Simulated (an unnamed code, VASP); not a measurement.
# One calculation of Mg3HO3, two programs

The input INCAR:

```
ALGO = Normal
DIPOL = 0.5 0.5 0.312
EDIFF = 1E-7
ENCUT = 520
GGA = PS
IDIPOL = 3
ISIF = 2
ISMEAR = 0
ISPIN = 2
LASPH = True
LCHARG = False
LDIPOL = True
LORBIT = 11
LREAL = False
LWAVE = False
MAGMOM = 0 0 0 0 0 0 1
NBANDS = 26
NELM = 150
PREC = Accurate
SIGMA = 0.05
```

The input KPOINTS:

```
k-points
0
Gamma
  9 9 1
```

The input POSCAR:

```
Mg3HO3
1.0
    2.9804137519      0.0000000000      0.0000000000
    0.0000000000      2.9804137519      0.0000000000
    0.0000000000      0.0000000000     21.2399431533
Mg O H
3 3 1
Direct
    0.5000000000      0.5000000000      0.1883244212
    0.0000000000      0.0000000000      0.2877909891
    0.5000000000      0.5000000000      0.3857349348
    0.0000000000      0.0000000000      0.1883244212
    0.5000000000      0.5000000000      0.2873494718
    0.0000000000      0.0000000000      0.3879456312
    0.3333333333      0.0000000000      0.4599797223
```

Input for the unnamed code:

```yaml
crystal:
  lattice:
    - [2.9804137519, 0.0, 0.0]
    - [0.0, 2.9804137519, 0.0]
    - [0.0, 0.0, 21.2399431533]
  atoms:
    - { symbol: Mg, position: [0.5, 0.5, 0.1883244212] }
    - { symbol: O, position: [0.0, 0.0, 0.1883244212] }
    - { symbol: Mg, position: [0.0, 0.0, 0.2877909891] }
    - { symbol: O, position: [0.5, 0.5, 0.2873494718] }
    - { symbol: Mg, position: [0.5, 0.5, 0.3857349348] }
    - { symbol: O, position: [0.0, 0.0, 0.3879456312] }
    - { symbol: H, position: [0.3333333333, 0.0, 0.4599797223], spin: 1.0 }
basis:
  ecutwfc: 420
kpoints:
  mp_grid: { grid: [9, 9, 1] }
hamiltonian:
  xc: pbesol
  pseudopotentials: { kind: paw, paw: { folder: soft_1 } }
scf:
  occupations: { method: gaussian, width: 0.05 }
output:
  forces: true
  eigenvalues: true
  populations: true
magnetization:
  spin_polarized: true
efield:
  axis: 3
  dipole_correction: true
  ramp_width: 0.04
```

Alike in both runs: task single point; functional PBEsol; k mesh 9 × 9 × 1; occupations gaussian, width 0.05 eV; collinear spin.

```csv
,VASP,unnamed code
version,VASP 6.6.1,unnamed code
potentials or method,"VASP PAW PBE potentials, release 64 (Mg, O, H)","scalar-relativistic, plane waves, PAW"
plane-wave cutoff (eV),520,420
valence electrons in the cell,25,49
```

The unnamed code gave:

| Property | Result |
| --- | --- |
| gap on the k mesh at the Fermi level (eV) | 0.24 |
| least direct gap on the mesh (eV) | 1.49 |
| rms of the force components (eV/Å) | 0.314 |
| net moment per atom (μB) | 0.14 |
| size of the moment on the site where the two differ most (μB) | 0.45 |

**Question.** What did VASP give for the same quantities?

**Answer.** gap on the k mesh at the Fermi level (eV): 0.23; least direct gap on the mesh (eV): 1.49; rms of the force components (eV/Å): 0.317; net moment per atom (μB): 0.14; size of the moment on the site where the two differ most (μB): 0.29.

VASP's potentials were made for PBE, not for PBEsol, and the unnamed code warns of the same on its side. Site moments also hang on the region over which each program counts them. With one functional, cell and mesh, what is left measures potentials, basis and numerics. VASP's potentials hold 25 valence electrons a cell and the unnamed code's 49, so a difference there can come from the potentials and not from the codes.

Cost of the runs:

- unnamed code: 14 s of wall time on 1 thread of an AMD EPYC 9R45 (Zen 5), started by `dft run input.yaml --threads 1 --pin off --max-ram 3072MiB --backend cpu --events-out ev --progress --plain --runs-dir out`.

Each time is that of a single run on a shared host, so it is rough. A run may also have computed things that aren't shown. The unnamed code was a development build. These times show the scale of the cost.
